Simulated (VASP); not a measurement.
Input of a VASP 6.6.1 run:

INCAR

```
PREC = Accurate
ENCUT = 520
EDIFF = 1E-6
ISMEAR = 0
SIGMA = 0.05
LREAL = F
LASPH = T
NELM = 150
ALGO = Normal
ISIF = 2
LWAVE = F
LCHARG = T
ISPIN = 2
MAGMOM = 5 -5 0 0
LORBIT = 11
LMAXMIX = 4
LDAU = T
LDAUTYPE = 2
LDAUL = 2 -1
LDAUU = 3.9 0
LDAUJ = 0 0
LDAUPRINT = 1
GGA = PE
LELF = T
LVHAR = T
NBANDS = 31
```

The input KPOINTS:

```
regular mesh
0
Gamma
  4 4 3
```

Contents of POSCAR:

```
MnS
1.0
    0.0000000000      2.6543123056     -2.6543123056
    0.0000000000      2.6543123056      2.6543123056
    5.3086246112      0.0000000000      0.0000000000
Mn S
2 2
Direct
    0.0000000000      0.0000000000      0.0000000000
    0.5000000000      0.5000000000      0.5000000000
    0.0000000000      1.0000000000      0.5000000000
    0.5000000000      1.5000000000      1.0000000000
```

Potentials or basis: VASP PAW PBE potentials, release 64 (Mn_pv, S).

Command:

```sh
$ cat potpaw_PBE.64/Mn_pv/POTCAR potpaw_PBE.64/S/POTCAR > POTCAR
$ mpirun -np 1 vasp_std > vasp.out
```

Problem. Predict the band gap on the k mesh.

Solution. 1.14 eV.

Problem. Predict the net moment.

Solution. 0.00 μB per cell.

Stress tensor (GPa, compression positive):
```
-1.19  0.00  0.00
 0.00 -0.89  0.00
 0.00  0.00 -0.89
```

Caveat: the antiferromagnetic order is the one typed at the start, and another may lie lower. A k mesh can miss the band edges.

Run time: the PBE+U single point behind this (4 atoms in its input) took 26 s of wall time on one MPI rank of Intel Xeon 6975P-C (Granite Rapids). The host was shared with other jobs, which can slow a run.
